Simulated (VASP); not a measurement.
Here is a VASP 6.6.1 calculation.

The input INCAR:

```
ALGO = Normal
DIPOL = 0.5 0.5 0.288
EDIFF = 1E-6
ENCUT = 520
IDIPOL = 3
ISIF = 2
ISMEAR = 0
LASPH = T
LCHARG = F
LDIPOL = T
LREAL = Auto
LUSENCCL = F
LWAVE = F
NBANDS = 108
NELM = 100
PREC = Accurate
SIGMA = 0.05
```

File KPOINTS:

```
k-points
0
Gamma
  4 4 1
```

File POSCAR:

```
HC20
1.0
    7.2015518731      0.0000000000      0.0000000000
   -3.3194130427      7.7907812636      0.0000000000
    0.0000000000      0.0000000000     22.7916832250
C H
40 2
Direct
    0.2501129010      0.1667043003      0.1755026147
    0.2501129010      0.6667043003      0.1755026147
    0.7501129009      0.1667043003      0.1755026147
    0.7501129009      0.6667043003      0.1755026147
    0.2498870990      0.3332956997      0.1755026147
    0.2498870990      0.8332956997      0.1755026147
    0.7498870990      0.3332956997      0.1755026147
    0.7498870990      0.8332956997      0.1755026147
    0.2501129010      0.4167043003      0.2291325538
    0.2501129010      0.9167043003      0.2291325538
    0.7501129009      0.4167043003      0.2291325538
    0.7501129009      0.9167043003      0.2291325538
    0.2498870990      0.0832956997      0.2291325538
    0.2498870991      0.5832956997      0.2291325538
    0.7498870990      0.0832956997      0.2291325538
    0.7498870990      0.5832956997      0.2291325538
    0.2500458055      0.1676520614      0.2827258575
    0.2500458055      0.6676520614      0.2827258575
    0.7500458055      0.1676520614      0.2827258575
    0.7500458055      0.6676520614      0.2827258575
    0.2499541945      0.3323479386      0.2827258575
    0.2499541945      0.8323479386      0.2827258575
    0.7499541945      0.3323479386      0.2827258575
    0.7499541945      0.8323479386      0.2827258575
    0.2500622594      0.4183368654      0.3365410697
    0.2500622594      0.9183368654      0.3365410697
    0.7500622594      0.4183368654      0.3365410697
    0.7500622594      0.9183368654      0.3365410697
    0.2499377406      0.0816631346      0.3365410697
    0.2499377406      0.5816631346      0.3365410697
    0.7499377406      0.0816631346      0.3365410697
    0.7499377406      0.5816631346      0.3365410697
    0.2501903787      0.1771682769      0.3857408485
    0.2501903787      0.6771682769      0.3857408485
    0.7501903787      0.1771682769      0.3857408485
    0.7501903787      0.6771682769      0.3857408485
    0.2498096213      0.3228317231      0.3857408485
    0.2498096213      0.8228317231      0.3857408485
    0.7498096213      0.3228317231      0.3857408485
    0.7498096213      0.8228317231      0.3857408485
    0.9998096213      0.2136619033      0.4195251018
    0.9998096213      0.4320015429      0.4195251018
```

Potentials or basis: VASP PAW LDA potentials, release 64 (C, H).

Run with:

```bash
$ cat potpaw_LDA.64/C/POTCAR potpaw_LDA.64/H/POTCAR > POTCAR
$ mpirun -np 1 vasp_std > vasp.out
```

(1) Predict the largest force.

(2) What does it give for the band gap on the k mesh?

Answers

(1) 7.253 eV/Å.

(2) 0.05 eV (least direct gap 0.08 eV).

Cost: the LDA single point behind this (42 atoms in its input) took 6.1 min of wall time on one NVIDIA H100 GPU, with one MPI rank of AMD EPYC 7R13 (Zen 3). The host and GPU were shared with other jobs, which can slow a run.
